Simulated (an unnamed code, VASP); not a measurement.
One calculation of LiSc12, two programs

```
Sc Li
1.0
     6.62000    0.00000    0.00000
    -4.96500    8.59963    0.00000
     0.00000    0.00000    5.27614
Sc Li
12 1
Direct
  0.01208 0.99340 0.99452
  0.16777 0.20284 0.49020
  0.02310 0.33017 0.98819
  0.18467 0.55906 0.47605
  0.01113 0.65454 0.97408
  0.23917 0.91210 0.51849
  0.52141 0.99643 0.01556
  0.69214 0.21977 0.50227
  0.50452 0.31433 0.00052
  0.63004 0.49571 0.50588
  0.50790 0.65735 0.97963
  0.66711 0.90640 0.51865
  0.84444 0.75903 0.40722
```

Alike in both runs: functional PBE; k mesh 3 × 2 × 3; occupations fermi-dirac, width 0.15 eV; no spin polarisation.

The unnamed code relaxed the structure, and its values are those at the end. VASP's run is a single point on that final structure, the one shown.

|  | VASP | unnamed code |
| --- | --- | --- |
| version | VASP 6.6.1 | unnamed code |
| potentials or method | VASP PAW PBE potentials, release 64 (Sc_sv, Li_sv) | scalar-relativistic, plane waves, PAW |
| plane-wave cutoff (eV) | 520 | 420 |
| valence electrons in the cell | 135 | 135 |

```csv
,VASP,unnamed code,unnamed code less VASP
rms of the force components (eV/Å),0.003,0.003,-0.0004
```

With one functional, cell and mesh, what is left measures potentials, basis and numerics.

The k mesh is coarse, so the values compare programs but aren't converged. Noted on VASP's run: the cutoff is under 1.25 times that of the potentials, so the pressure is a little rough.

Cost of the runs:

|  | unnamed code | VASP |
| --- | --- | --- |
| wall time | 158 s | not given |
| run on | 2 threads | 1 core |
| processor | Intel Xeon Platinum 8488C (Sapphire Rapids) | AMD EPYC 7R13 (Zen 3) |
| launch command | `dft run input.yaml --threads 2 --pin off --max-ram 5120MiB --backend cpu --events-out ev --progress --plain --runs-dir out` | `mpirun -np 1 vasp_std > vasp.out` |

Each run was timed once on a shared host, so it is rough. The unnamed code's time covers its whole relaxation, of 18 steps. The unnamed code was a development build. These times show the scale of the cost.
